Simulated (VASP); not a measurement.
# MoS2 in VASP: single point with PBEsol+D4

Aim: the single point of MoS2 with PBEsol+D4.

Everything below comes from runs of VASP 6.6.1. Logs are shortened: lines on timing, memory, paths and dates and some standing lists are left out, and cuts for length are marked.

## Step 1: The cell of the first run

The cell holds a slab with vacuum, 9 atoms: a = 5.413 Å, b = 5.413 Å, c = 32.664 Å, α = 90.00°, β = 90.00°, γ = 120.00°.

## Step 2: Single point, PBEsol+D4

Contents of INCAR:

```
PREC = Accurate
ENCUT = 400
EDIFF = 1E-6
ISMEAR = 0
SIGMA = 0.04
LREAL = False
LASPH = True
NELM = 120
ALGO = Normal
ISIF = 2
LWAVE = False
LCHARG = True
LDIPOL = True
IDIPOL = 3
DIPOL = 0.5 0.5 0.616
GGA = PS
IVDW = 13
LELF = True
LVHAR = True
LVACPOTAV = True
NBANDS = 49
GGA_COMPAT = False
NELMDL = -8
```

Contents of KPOINTS:

```
Automatic mesh
0
Gamma
  9 9 1
```

Contents of POSCAR:

```
MoS2
1.0
    0.0000000284      5.4129525108      0.0000000000
   -4.6877543980     -2.7064762308      0.0000000000
    0.0000000000      0.0000000000     32.6639266095
S Mo
6 3
Direct
    0.8333333333      0.1666666667      0.5676221107
    0.5000000000      0.5000000000      0.5676191563
    0.1666666667      0.8333333333      0.5680825383
    0.8333333333      0.1666666667      0.6637744839
    0.5000000000      0.5000000000      0.6637718140
    0.1666666667      0.8333333333      0.6637773616
    0.1666676696      0.4998883648      0.6159297836
    0.8332206952      0.8333323304      0.6159297836
    0.5001116352      0.1667793048      0.6159297836
```

Potentials or basis: VASP PAW PBE potentials, release 64 (S, Mo_sv).

The run is started by

```
$ cat potpaw_PBE.64/S/POTCAR potpaw_PBE.64/Mo_sv/POTCAR > POTCAR
$ mpirun -np 1 vasp_std > vasp.out
```

OUTCAR:

```text
PREC = Accurate
   ENCUT = 400
   EDIFF = 1E-6
   ISMEAR = 0
   LREAL = False
   LASPH = True
   NELM = 120
   ISIF = 2
   GGA = PS
   IVDW = 13
   NELMDL = -8

 ion  position               nearest neighbor table
   1  0.833  0.167  0.568-   9 2.40   7 2.40   8 2.40
   2  0.500  0.500  0.568-   9 2.40   8 2.40   7 2.40
   3  0.167  0.833  0.568-   7 2.39   9 2.39   8 2.39
   4  0.833  0.167  0.664-   9 2.39   7 2.39   8 2.39
   5  0.500  0.500  0.664-   9 2.39   8 2.39   7 2.39
   6  0.167  0.833  0.664-   7 2.39   9 2.39   8 2.39
   7  0.167  0.500  0.616-   5 2.39   4 2.39   3 2.39   6 2.39   1 2.40   2 2.40   9 3.12   8 3.12
                             8 3.12   9 3.12   9 3.13   8 3.13
   8  0.833  0.833  0.616-   5 2.39   4 2.39   3 2.39   6 2.39   1 2.40   2 2.40   9 3.12   7 3.12
                             7 3.12   9 3.12   7 3.13   9 3.13
   9  0.500  0.167  0.616-   5 2.39   4 2.39   3 2.39   6 2.39   1 2.40   2 2.40   8 3.12   7 3.12
                             8 3.12   7 3.12   7 3.13   8 3.13

  LATTYP: Found a hexagonal cell.
 ALAT       =     5.4129525108
 C/A-ratio  =     6.0344011044

  Lattice vectors:

 A1 = (   0.0000000284,   5.4129525108,   0.0000000000)
 A2 = (  -4.6877543980,  -2.7064762308,   0.0000000000)
 A3 = (   0.0000000000,   0.0000000000,  32.6639266095)

Analysis of symmetry for initial positions (statically):
=====================================================================
 Subroutine PRICEL returns:
 Original cell was already a primitive cell.

 Routine SETGRP: Setting up the symmetry group for a
 hexagonal supercell.

 Subroutine GETGRP returns: Found  6 space group operations
 (whereof  1 operations were pure point group operations)
 out of a pool of 24 trial point group operations.

The static configuration has the point symmetry C_1 .
 The point group associated with its full space group is C_3v.

Analysis of symmetry for dynamics (positions and initial velocities):
=====================================================================
 Subroutine PRICEL returns:
 Original cell was already a primitive cell.

 Routine SETGRP: Setting up the symmetry group for a
 hexagonal supercell.

 Subroutine GETGRP returns: Found  6 space group operations
 (whereof  1 operations were pure point group operations)
 out of a pool of 24 trial point group operations.

The dynamic configuration has the point symmetry C_1 .
 The point group associated with its full space group is C_3v.

 Subroutine INISYM returns: Found  6 space group operations
 (whereof  1 operations are pure point group operations),
 and found     1 'primitive' translations

----------------------------------------------------------------------------------------

                                     Primitive cell

  volume of cell :     828.8338

  direct lattice vectors                    reciprocal lattice vectors
     0.000000028  5.412952511  0.000000000    -0.106660877  0.184742061  0.000000000
    -4.687754398 -2.706476231  0.000000000    -0.213321757  0.000000001  0.000000000
     0.000000000  0.000000000 32.663926610     0.000000000  0.000000000  0.030614813

  length of vectors
     5.412952511  5.412952511 32.663926610     0.213321757  0.213321757  0.030614813

  position of ions in fractional coordinates (direct lattice)
     0.833333333  0.166666667  0.567622111
     0.500000000  0.500000000  0.567619156
     0.166666667  0.833333333  0.568082538
     0.833333333  0.166666667  0.663774484
     0.500000000  0.500000000  0.663771814
     0.166666667  0.833333333  0.663777362
     0.166667670  0.499888365  0.615929784
     0.833220695  0.833332330  0.615929784
     0.500111635  0.166779305  0.615929784

  ion indices of the primitive-cell ions
   primitive index   ion index
                 1           1
                 2           2
                 3           3
                 4           4
                 5           5
                 6           6
                 7           7
                 8           8
                 9           9

----------------------------------------------------------------------------------------

 KPOINTS: Automatic mesh

Automatic generation of k-mesh.
 Grid dimensions read from file:
 generate k-points for:    9    9    1

 Generating k-lattice:

  Cartesian coordinates                     Fractional coordinates (reciprocal lattice)
    -0.011851209  0.020526896  0.000000000     0.111111111  0.000000000  0.000000000
    -0.023702417  0.000000000  0.000000000     0.000000000  0.111111111  0.000000000
     0.000000000  0.000000000  0.030614813     0.000000000  0.000000000  1.000000000

  Length of vectors
     0.023702417  0.023702417  0.030614813

  Shift w.r.t. Gamma in fractional coordinates (k-lattice)
     0.000000000  0.000000000  0.000000000

 Subroutine IBZKPT returns following result:
 ===========================================

 Found     12 irreducible k-points:

 Following reciprocal coordinates:
            Coordinates               Weight
  0.000000  0.000000  0.000000      1.000000
  0.111111 -0.000000  0.000000      6.000000
  0.222222 -0.000000  0.000000      6.000000
  0.333333  0.000000  0.000000      6.000000
  0.444444 -0.000000  0.000000      6.000000
  0.111111  0.111111  0.000000      6.000000
  0.222222  0.111111  0.000000     12.000000
  0.333333  0.111111  0.000000     12.000000
  0.444444  0.111111  0.000000      6.000000
  0.222222  0.222222  0.000000      6.000000
  0.333333  0.222222  0.000000     12.000000
  0.333333  0.333333  0.000000      2.000000
   k-points           NKPTS =     12   k-points in BZ     NKDIM =     12   number of bands    NBANDS=     49
   number of dos      NEDOS =    301   number of ions     NIONS =      9
   total plane-waves  NPLWV = 279936
   dimension x,y,z NGX =    36 NGY =   36 NGZ =  216
   dimension x,y,z NGXF=    72 NGYF=   72 NGZF=  432
   ions per type =               6   3
   NGX,Y,Z   is equivalent  to a cutoff of  11.06, 11.06, 10.99 a.u.
   NGXF,Y,Z  is equivalent  to a cutoff of  22.11, 22.11, 21.99 a.u.
 SYSTEM =  unknown system
   PREC   = accura    normal or accurate (medium, high low for compatibility)
   ISTART =      0    job   : 0-new  1-cont  2-samecut
   ICHARG =      2    charge: 1-file 2-atom 10-const
   ISPIN  =      1    spin polarized calculation?
   LNONCOLLINEAR =      F non collinear calculations
   LSORBIT =      F    spin-orbit coupling
   LASPH  =      T    aspherical Exc in radial PAW
   ENCUT  =  400.0 eV  29.40 Ry    5.42 a.u.   8.83  8.83 53.27*2*pi/ulx,y,z
   NELM   =    120;   NELMIN=  2; NELMDL= -8     # of ELM steps
   EDIFF  = 0.1E-05   stopping-criterion for ELM
   LREAL  =      F    real-space projection
   EDIFFG = 0.1E-04   stopping-criterion for IOM
   NSW    =      0    number of steps for IOM
   IBRION =     -1    ionic relax: 0-MD 1-quasi-New 2-CG
   NFREE  =      0    steps in history (QN), initial steepest desc. (CG)
   ISIF   =      2    stress and relaxation
   ISYM   =      2    0-nonsym 1-usesym 2-fastsym
   POTIM  = 0.5000    time-step for ionic-motion
   TEBEG  =    0.0;   TEEND  =   0.0 temperature during run
   PSTRESS=    0.0 pullay stress
   NELECT =      78.0000    total number of electrons
   NUPDOWN=      -1.0000    fix difference up-down
   EMIN   =  10.00;   EMAX   =-10.00  energy-range for DOS
   EFERMI =   0.00;   METHOD = LEGACY
   ISMEAR =     0;   SIGMA  =   0.04  broadening in eV -4-tet -1-fermi 0-gaus
   EFERMI_NEDOS =   21; number of points for ismear=-14 and -15
   IALGO  =     38    algorithm
   IMIX   =      4    mixing-type and parameters
     AMIX     =   0.40;   BMIX     =  1.00
     AMIX_MAG =   1.60;   BMIX_MAG =  1.00
  volume/ion in A,a.u.               =      92.09       621.47
  Fermi-wavevector in a.u.,A,eV,Ry     =   0.744647  1.407179  7.544423  0.554499
  Thomas-Fermi vector in A             =   1.840048
   LORBIT       =      0    0 simple, 1 ext, 2 COOP (PROOUT), +10 PAW based schemes
   GGA     = PS    functional components
   LHFCALC =     F    Hartree Fock is set to
   AEXX    =    0.0000 exact exchange contribution
   IVDW    =    13    specifies the selected vdW correction
   LEPSILON=     F    determine dielectric tensor
   LRPA    =     F    only Hartree local field effects (RPA)
 non-spin polarized calculation
 Gauss-broadening in eV      SIGMA  =   0.04
  energy-cutoff  :      400.00
  volume of cell :      828.83
 maximum number of plane-waves:     15123
 NGX is ok and might be reduce to    36
   NGX = 17   NGY = 17   NGZ =107

 dipolmoment           0.000000      0.000000     -0.000159 electrons x Angstroem

 number of electron      78.0000007 magnetization

 dipolmoment           0.000000      0.000000      0.001112 electrons x Angstroem

 Free energy of the ion-electron system (eV)
  ---------------------------------------------------
  ext. energy  EPLUGINS =         0.00000000
  ---------------------------------------------------
  free energy    TOTEN  =       -70.25808962 eV

  energy without entropy =      -70.25808962  energy(sigma->0) =      -70.25808962

 E-fermi :  -3.1930     XC(G=0):  -2.4117

 val. band max:       -3.4546585001   @ k =   0.0000   0.0000   0.0000
 cond. band min:      -1.5756515233   @ k =   0.0000   0.0000   0.0000
 fundamental gap:      1.8790069768
 Fermi energy:        -3.1929503973

 k-point     1 :       0.0000    0.0000    0.0000
  band No.  band energies     occupation
      1     -64.1473      2.00000
      2     -64.0928      2.00000
      3     -64.0928      2.00000
      4     -38.4288      2.00000
      5     -38.4251      2.00000
      6     -38.3764      2.00000
[... 41 lines left out ...]
     48       0.2609      0.00000
     49       0.2863      0.00000
[... 570 lines left out ...]
     48       0.0733      0.00000
     49       0.8179      0.00000

------------------------ aborting loop because EDIFF is reached ----------------------------------------

 vacuum level on the upper side and lower side of the slab       (xc-potential included)        -0.122        -0.123

  DFT-D4 for vdW energy calculation

  Edisp (eV):   -1.53966

  FORCE on cell =-STRESS in cart. coord.  units (eV):
  Direction    XX          YY          ZZ          XY          YZ          ZX
  --------------------------------------------------------------------------------------
  -------------------------------------------------------------------------------------
  Total      -0.67984    -0.67984    -1.51172     0.00000    -0.00000     0.00000
  in kB      -1.31417    -1.31417    -2.92223     0.00000    -0.00000     0.00000
  external pressure =       -1.85 kB  Pullay stress =        0.00 kB

 VOLUME and BASIS-vectors are now :
 -----------------------------------------------------------------------------
  energy-cutoff  :      400.00
  volume of cell :      828.83
      direct lattice vectors                 reciprocal lattice vectors
     0.000000028  5.412952511  0.000000000    -0.106660877  0.184742061  0.000000000
    -4.687754398 -2.706476231  0.000000000    -0.213321757  0.000000001  0.000000000
     0.000000000  0.000000000 32.663926610     0.000000000  0.000000000  0.030614813

 POSITION                                       TOTAL-FORCE (eV/Angst)
 -----------------------------------------------------------------------------------
     -0.78129      4.05971     18.54077         0.000000     -0.000000      0.269277
     -2.34388      1.35324     18.54067        -0.000000     -0.000000      0.269277
     -3.90646     -1.35324     18.55581        -0.000000     -0.000000      0.073510
     -0.78129      4.05971     21.68148         0.000000     -0.000000     -0.047388
     -2.34388      1.35324     21.68139         0.000000     -0.000000     -0.047388
     -3.90646     -1.35324     21.68158        -0.000000     -0.000000     -0.039647
     -2.34335     -0.45077     20.11869         0.032753      0.018910     -0.159213
     -3.90646      2.25479     20.11869        -0.000000     -0.037820     -0.159213
     -0.78182      2.25570     20.11869        -0.032753      0.018910     -0.159213
 -----------------------------------------------------------------------------------
    total drift:                                0.039012      0.000001     -0.000474

  FREE ENERGIE OF THE ION-ELECTRON SYSTEM (eV)
  ---------------------------------------------------
  free  energy   TOTEN  =       -71.7977496766 eV

  energy  without entropy=      -71.7977496766  energy(sigma->0) =      -71.79774968

 vacuum level on the upper side and lower side of the slab         2.458         2.450
```

It took 12 min on 1 thread of Intel Xeon 8259CL, shared host; peak memory 0.7 GiB.

What came out:

```yaml
Free_energy: -71.7977 eV
Largest_force: 0.269 eV/Å
Band_gap_on_the_k_mesh: 1.88 eV
Dispersion_energy_per_atom: -0.171 eV
Ionisation_potential_of_the_upper_face: 5.91 eV
```

Forces on the atoms (eV/Å):
```
S    0.000  0.000  0.269
S    0.000  0.000  0.269
S    0.000  0.000  0.074
S    0.000  0.000 -0.047
S    0.000  0.000 -0.047
S    0.000  0.000 -0.040
Mo   0.033  0.019 -0.159
Mo   0.000 -0.038 -0.159
Mo  -0.033  0.019 -0.159
```

Caveat: the PAW data sets were made with another functional, which shifts forces and pressure a little.
